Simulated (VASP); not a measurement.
K2TaNbO6:

```xyz
10
Lattice="4.0515 0.0000 0.0000 0.0000 4.0515 0.0000 0.0000 0.0000 8.0999" Properties=species:S:1:pos:R:3 pbc="T T T"
K     2.0258    2.0258    2.0346
K     2.0258    2.0258    6.0653
Ta    0.0000    0.0000    0.0000
Nb    0.0000    0.0000    4.0499
O     0.0000    0.0000    2.0086
O     0.0000    0.0000    6.0913
O     0.0000    2.0258    0.0000
O     2.0258    0.0000    0.0000
O     0.0000    2.0258    4.0499
O     2.0258    0.0000    4.0499
```

| Item | Value |
| --- | --- |
| Program | VASP 6.6.1 |
| Task | relaxation of cell and atoms |
| Functional | PBEsol |
| Potentials or basis | VASP PAW PBE potentials, release 64 (K_sv, Ta_pv, Nb_sv, O) |
| Cutoff | 600 eV |
| k mesh | 6 × 6 × 3 |
| Occupations | fermi-dirac, width 0.05 eV |
| Spin | no spin polarisation |

At the start: pressure -8.4 GPa; volume 13.30 Å³/atom.

Task: Where does the relaxation end?

Result: Over 6 steps the energy falls by 18.1 meV/atom and the volume is 12.67 Å³/atom (-4.7 %); space group P4/mmm (No. 123, to 0.1 Å) before and after.

Step by step:
| step | energy change (eV) | largest force (eV/Å) | pressure (GPa) | volume (Å³) |
| --- | --- | --- | --- | --- |
| 1 | 0.0000 | 0.5735 | -8.36 | 132.96 |
| 2 | 0.0623 | 0.3499 | 12.09 | 120.05 |
| 3 | -0.1796 | 0.2374 | 0.05 | 126.73 |
| 4 | -0.1796 | 0.2288 | 0.24 | 126.61 |
| 5 | -0.1802 | 0.1806 | 0.01 | 126.73 |
| 6 | -0.1810 | 0.0110 | 0.10 | 126.68 |

Final structure:
```
CELL_PARAMETERS angstrom
3.98590 0.00000 0.00000
0.00000 3.98590 0.00000
0.00000 0.00000 7.97359
ATOMIC_POSITIONS crystal
K 0.50000 0.50000 0.25099
K 0.50000 0.50000 0.74901
Ta 0.00000 0.00000 0.00000
Nb 0.00000 0.00000 0.50000
O 0.00000 0.00000 0.25030
O 0.00000 0.00000 0.74970
O 0.00000 0.50000 0.00000
O 0.50000 0.00000 0.00000
O 0.00000 0.50000 0.50000
O 0.50000 0.00000 0.50000
```

Caveat: the PAW data sets were made with another functional, which shifts forces and pressure a little.

Time and hardware: the PBEsol cell relaxation behind this (10 atoms in its input) took 11 min on one MPI rank of virtual AMD Turin. Command: `mpirun -np 1 vasp_std > vasp.out`. The host was shared, so the time is rough.
